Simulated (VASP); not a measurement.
# CdS (P6_3mc) in VASP: single point with PBE

Aim: the single point of CdS with PBE.

Program: VASP 6.6.1. These are calculated values, not measurements. Logs are shortened: lines on timing, memory, paths and dates and some standing lists are left out, and cuts for length are marked.

## Step 1: The cell of the first run

It takes space group P6_3mc (No. 186, hexagonal). The conventional cell has a = 4.164 Å, b = 4.164 Å, c = 6.768 Å, α = 90.00°, β = 90.00°, γ = 120.00°. Cd (site symmetry 3m) has 4 S at 2.54 to 2.55 Å within 3.4 Å. Within 3.4 Å of S (site symmetry 3m) lie 4 Cd at 2.54 to 2.55 Å.

## Step 2: Single point, PBE

Contents of INCAR:

```
SYSTEM = CdS
  PREC = Accurate
  ENCUT = 500
  EDIFF = 1E-6
  ISMEAR = 0
  SIGMA = 0.01
  LREAL = .FALSE.
  LASPH = .TRUE.
  NELM = 120
  ALGO = Normal
  ISIF = 2
  LWAVE = .FALSE.
  LCHARG = .FALSE.
  GGA = PE
  NBANDS = 26
  GGA_COMPAT = .FALSE.
```

Contents of KPOINTS:

```
Automatic mesh
0
G
  4 4 3
  0 0 0
```

Contents of POSCAR:

```
CdS
1.0
    4.1638921242     -0.0000000294      0.0000000000
   -2.0819460366      3.6060363729      0.0000000000
    0.0000000000      0.0000000000      6.7675066367
Cd S
2 2
Direct
    0.6666666667      0.3333333333      0.5001052300
    0.3333333333      0.6666666667      0.0001052300
    0.6666666667      0.3333333333      0.8768947700
    0.3333333333      0.6666666667      0.3768947700
```

Potentials or basis: VASP PAW PBE potentials, release 64 (Cd, S).

The run is started by

```sh
$ cat potpaw_PBE.64/Cd/POTCAR potpaw_PBE.64/S/POTCAR > POTCAR
$ mpirun -np 1 vasp_std > vasp.out
```

OUTCAR:

```text
SYSTEM = CdS
   PREC = Accurate
   ENCUT = 500
   EDIFF = 1E-6
   ISMEAR = 0
   LREAL = .FALSE.
   LASPH = .TRUE.
   NELM = 120
   ISIF = 2
   GGA = PE

 ion  position               nearest neighbor table
   1  0.667  0.333  0.500-   4 2.54   4 2.54   4 2.54   3 2.55
   2  0.333  0.667  0.000-   3 2.54   3 2.54   3 2.54   4 2.55
   3  0.667  0.333  0.877-   2 2.54   2 2.54   2 2.54   1 2.55
   4  0.333  0.667  0.377-   1 2.54   1 2.54   1 2.54   2 2.55

  LATTYP: Found a hexagonal cell.
 ALAT       =     4.1638921242
 C/A-ratio  =     1.6252838534

  Lattice vectors:

 A1 = (   4.1638921242,  -0.0000000294,   0.0000000000)
 A2 = (  -2.0819460366,   3.6060363729,   0.0000000000)
 A3 = (   0.0000000000,   0.0000000000,   6.7675066367)

Analysis of symmetry for initial positions (statically):
=====================================================================
 Subroutine PRICEL returns:
 Original cell was already a primitive cell.

 Routine SETGRP: Setting up the symmetry group for a
 hexagonal supercell.

 Subroutine GETGRP returns: Found 12 space group operations
 (whereof  6 operations were pure point group operations)
 out of a pool of 24 trial point group operations.

The static configuration has the point symmetry C_3v.
 The point group associated with its full space group is C_6v.

Analysis of symmetry for dynamics (positions and initial velocities):
=====================================================================
 Subroutine PRICEL returns:
 Original cell was already a primitive cell.

 Routine SETGRP: Setting up the symmetry group for a
 hexagonal supercell.

 Subroutine GETGRP returns: Found 12 space group operations
 (whereof  6 operations were pure point group operations)
 out of a pool of 24 trial point group operations.

The dynamic configuration has the point symmetry C_3v.
 The point group associated with its full space group is C_6v.

 Subroutine INISYM returns: Found 12 space group operations
 (whereof  6 operations are pure point group operations),
 and found     1 'primitive' translations

----------------------------------------------------------------------------------------

                                     Primitive cell

  volume of cell :     101.6151

  direct lattice vectors                    reciprocal lattice vectors
     4.163892124 -0.000000029  0.000000000     0.240159921  0.138656393  0.000000000
    -2.081946037  3.606036373  0.000000000     0.000000002  0.277312789  0.000000000
     0.000000000  0.000000000  6.767506637     0.000000000  0.000000000  0.147764909

  length of vectors
     4.163892124  4.163892124  6.767506637     0.277312789  0.277312789  0.147764909

  position of ions in fractional coordinates (direct lattice)
     0.666666667  0.333333333  0.500105230
     0.333333333  0.666666667  0.000105230
     0.666666667  0.333333333  0.876894770
     0.333333333  0.666666667  0.376894770

  ion indices of the primitive-cell ions
   primitive index   ion index
                 1           1
                 2           2
                 3           3
                 4           4

----------------------------------------------------------------------------------------

 KPOINTS: Automatic mesh

Automatic generation of k-mesh.
 Grid dimensions read from file:
 generate k-points for:    4    4    3

 Generating k-lattice:

  Cartesian coordinates                     Fractional coordinates (reciprocal lattice)
     0.060039980  0.034664098  0.000000000     0.250000000  0.000000000  0.000000000
     0.000000000  0.069328197  0.000000000     0.000000000  0.250000000  0.000000000
     0.000000000  0.000000000  0.049254970     0.000000000  0.000000000  0.333333333

  Length of vectors
     0.069328197  0.069328197  0.049254970

  Shift w.r.t. Gamma in fractional coordinates (k-lattice)
     0.000000000  0.000000000  0.000000000

 Subroutine IBZKPT returns following result:
 ===========================================

 Found      8 irreducible k-points:

 Following reciprocal coordinates:
            Coordinates               Weight
  0.000000  0.000000  0.000000      1.000000
  0.250000  0.000000  0.000000      6.000000
  0.500000  0.000000  0.000000      3.000000
  0.250000  0.250000  0.000000      6.000000
  0.000000  0.000000  0.333333      2.000000
  0.250000  0.000000  0.333333     12.000000
  0.500000  0.000000  0.333333      6.000000
  0.250000  0.250000  0.333333     12.000000
   k-points           NKPTS =      8   k-points in BZ     NKDIM =      8   number of bands    NBANDS=     26
   number of dos      NEDOS =    301   number of ions     NIONS =      4
   total plane-waves  NPLWV =  45000
   dimension x,y,z NGX =    30 NGY =   30 NGZ =   50
   dimension x,y,z NGXF=    60 NGYF=   60 NGZF=  100
   ions per type =               2   2
   NGX,Y,Z   is equivalent  to a cutoff of  11.98, 11.98, 12.28 a.u.
   NGXF,Y,Z  is equivalent  to a cutoff of  23.96, 23.96, 24.57 a.u.
 SYSTEM =  CdS
   PREC   = accura    normal or accurate (medium, high low for compatibility)
   ISTART =      0    job   : 0-new  1-cont  2-samecut
   ICHARG =      2    charge: 1-file 2-atom 10-const
   ISPIN  =      1    spin polarized calculation?
   LNONCOLLINEAR =      F non collinear calculations
   LSORBIT =      F    spin-orbit coupling
   LASPH  =      T    aspherical Exc in radial PAW
   ENCUT  =  500.0 eV  36.75 Ry    6.06 a.u.   7.59  7.59 12.34*2*pi/ulx,y,z
   NELM   =    120;   NELMIN=  2; NELMDL= -5     # of ELM steps
   EDIFF  = 0.1E-05   stopping-criterion for ELM
   LREAL  =      F    real-space projection
   EDIFFG = 0.1E-04   stopping-criterion for IOM
   NSW    =      0    number of steps for IOM
   IBRION =     -1    ionic relax: 0-MD 1-quasi-New 2-CG
   NFREE  =      0    steps in history (QN), initial steepest desc. (CG)
   ISIF   =      2    stress and relaxation
   ISYM   =      2    0-nonsym 1-usesym 2-fastsym
   POTIM  = 0.5000    time-step for ionic-motion
   TEBEG  =    0.0;   TEEND  =   0.0 temperature during run
   PSTRESS=    0.0 pullay stress
   NELECT =      36.0000    total number of electrons
   NUPDOWN=      -1.0000    fix difference up-down
   EMIN   =  10.00;   EMAX   =-10.00  energy-range for DOS
   EFERMI =   0.00;   METHOD = LEGACY
   ISMEAR =     0;   SIGMA  =   0.01  broadening in eV -4-tet -1-fermi 0-gaus
   EFERMI_NEDOS =   21; number of points for ismear=-14 and -15
   IALGO  =     38    algorithm
   IMIX   =      4    mixing-type and parameters
     AMIX     =   0.40;   BMIX     =  1.00
     AMIX_MAG =   1.60;   BMIX_MAG =  1.00
  volume/ion in A,a.u.               =      25.40       171.43
  Fermi-wavevector in a.u.,A,eV,Ry     =   1.158394  2.189047 18.257336  1.341876
  Thomas-Fermi vector in A             =   2.294996
   LORBIT       =      0    0 simple, 1 ext, 2 COOP (PROOUT), +10 PAW based schemes
   GGA     = PE    functional components
   LHFCALC =     F    Hartree Fock is set to
   AEXX    =    0.0000 exact exchange contribution
   IVDW    =     0    specifies the selected vdW correction
   LEPSILON=     F    determine dielectric tensor
   LRPA    =     F    only Hartree local field effects (RPA)
 non-spin polarized calculation
 Gauss-broadening in eV      SIGMA  =   0.01
  energy-cutoff  :      500.00
  volume of cell :      101.62
 maximum number of plane-waves:      2603
   NGX = 15   NGY = 15   NGZ = 25

 number of electron      35.9999966 magnetization

 Free energy of the ion-electron system (eV)
  ---------------------------------------------------
  ext. energy  EPLUGINS =         0.00000000
  ---------------------------------------------------
  free energy    TOTEN  =       -12.25020468 eV

  energy without entropy =      -12.25020468  energy(sigma->0) =      -12.25020468

 E-fermi :   1.2039     XC(G=0):  -9.0281

 val. band max:        1.1235373656   @ k =   0.0000   0.0000   0.0000
 cond. band min:       2.2912059627   @ k =   0.0000   0.0000   0.0000
 fundamental gap:      1.1676685971
 Fermi energy:         1.2038870960

 k-point     1 :       0.0000    0.0000    0.0000
  band No.  band energies     occupation
      1     -11.1049      2.00000
      2     -10.6938      2.00000
      3      -6.5124      2.00000
      4      -6.5058      2.00000
      5      -6.5058      2.00000
      6      -6.4263      2.00000
[... 18 lines left out ...]
     25       8.6855      0.00000
     26       8.7717      0.00000

 k-point     2 :       0.2500    0.0000    0.0000
  band No.  band energies     occupation
      1     -10.9201      2.00000
      2     -10.6198      2.00000
      3      -6.4543      2.00000
      4      -6.4398      2.00000
      5      -6.3587      2.00000
      6      -6.3237      2.00000
[... 18 lines left out ...]
     25       9.0922      0.00000
     26       9.6011      0.00000

 k-point     3 :       0.5000    0.0000    0.0000
  band No.  band energies     occupation
      1     -10.7042      2.00000
      2     -10.5755      2.00000
      3      -6.4167      2.00000
      4      -6.3993      2.00000
      5      -6.2247      2.00000
      6      -6.2220      2.00000
[... 18 lines left out ...]
     25       9.4900      0.00000
     26      11.1835      0.00000

 k-point     4 :       0.2500    0.2500    0.0000
  band No.  band energies     occupation
      1     -10.7061      2.00000
      2     -10.5762      2.00000
      3      -6.4352      2.00000
      4      -6.3534      2.00000
      5      -6.2627      2.00000
      6      -6.2369      2.00000
[... 18 lines left out ...]
     25       8.9091      0.00000
     26      10.5072      0.00000

 k-point     5 :       0.0000    0.0000    0.3333
  band No.  band energies     occupation
      1     -10.9997      2.00000
      2     -10.7931      2.00000
      3      -6.4907      2.00000
      4      -6.4907      2.00000
      5      -6.4510      2.00000
      6      -6.4510      2.00000
[... 18 lines left out ...]
     25       8.2437      0.00000
     26       8.2437      0.00000

 k-point     6 :       0.2500    0.0000    0.3333
  band No.  band energies     occupation
      1     -10.8398      2.00000
      2     -10.6889      2.00000
      3      -6.4307      2.00000
      4      -6.4122      2.00000
      5      -6.3785      2.00000
      6      -6.3540      2.00000
[... 18 lines left out ...]
     25       8.6571      0.00000
     26       9.3184      0.00000

 k-point     7 :       0.5000    0.0000    0.3333
  band No.  band energies     occupation
      1     -10.6648      2.00000
      2     -10.6001      2.00000
      3      -6.4125      2.00000
      4      -6.3533      2.00000
      5      -6.3308      2.00000
      6      -6.2642      2.00000
[... 18 lines left out ...]
     25       9.2758      0.00000
     26      10.3846      0.00000

 k-point     8 :       0.2500    0.2500    0.3333
  band No.  band energies     occupation
      1     -10.6663      2.00000
      2     -10.6010      2.00000
      3      -6.3821      2.00000
      4      -6.3627      2.00000
      5      -6.3093      2.00000
      6      -6.2755      2.00000
[... 18 lines left out ...]
     25       9.2903      0.00000
     26       9.9046      0.00000

------------------------ aborting loop because EDIFF is reached ----------------------------------------

  FORCE on cell =-STRESS in cart. coord.  units (eV):
  Direction    XX          YY          ZZ          XY          YZ          ZX
  --------------------------------------------------------------------------------------
  -------------------------------------------------------------------------------------
  Total        1.1555522      1.1555522      1.0704613      0.0000000      0.0000000      0.0000000
  in kB       18.2197287     18.2197287     16.8780905      0.0000000      0.0000000      0.0000000
  external PRESSURE =      17.7725160 kB  Pullay stress =       0.0000000 kB

 VOLUME and BASIS-vectors are now :
 -----------------------------------------------------------------------------
  energy-cutoff  :      500.00
  volume of cell :      101.62
      direct lattice vectors                 reciprocal lattice vectors
     4.163892124 -0.000000029  0.000000000     0.240159921  0.138656393  0.000000000
    -2.081946037  3.606036373  0.000000000     0.000000002  0.277312789  0.000000000
     0.000000000  0.000000000  6.767506637     0.000000000  0.000000000  0.147764909

 POSITION                                       TOTAL-FORCE (eV/Angst)
 -----------------------------------------------------------------------------------
      2.08195      1.20201      3.38447        -0.000000     -0.000000      0.011915
      0.00000      2.40402      0.00071         0.000000     -0.000000      0.011915
      2.08195      1.20201      5.93439        -0.000000     -0.000000     -0.011915
      0.00000      2.40402      2.55064         0.000000      0.000000     -0.011915
 -----------------------------------------------------------------------------------
    total drift:                               -0.000000     -0.000000     -0.000466

  FREE ENERGIE OF THE ION-ELECTRON SYSTEM (eV)
  ---------------------------------------------------
  free  energy   TOTEN  =       -12.2502046837 eV

  energy  without entropy=      -12.2502046837  energy(sigma->0) =      -12.25020468
```

It took 27 s on 1 thread of Intel Xeon (Emerald Rapids), shared host; peak memory 0.2 GiB.

Results:

| Property | Result |
| --- | --- |
| Free energy | -12.2502 eV |
| Pressure | 1.8 GPa |
| Largest force | 0.012 eV/Å |
| Band gap on the k mesh | 1.17 eV |

Forces on the atoms (eV/Å):
```
Cd   0.000  0.000  0.012
Cd   0.000  0.000  0.012
S    0.000  0.000 -0.012
S    0.000  0.000 -0.012
```

Caveat: the k points lie up to 0.44 Å⁻¹ apart.
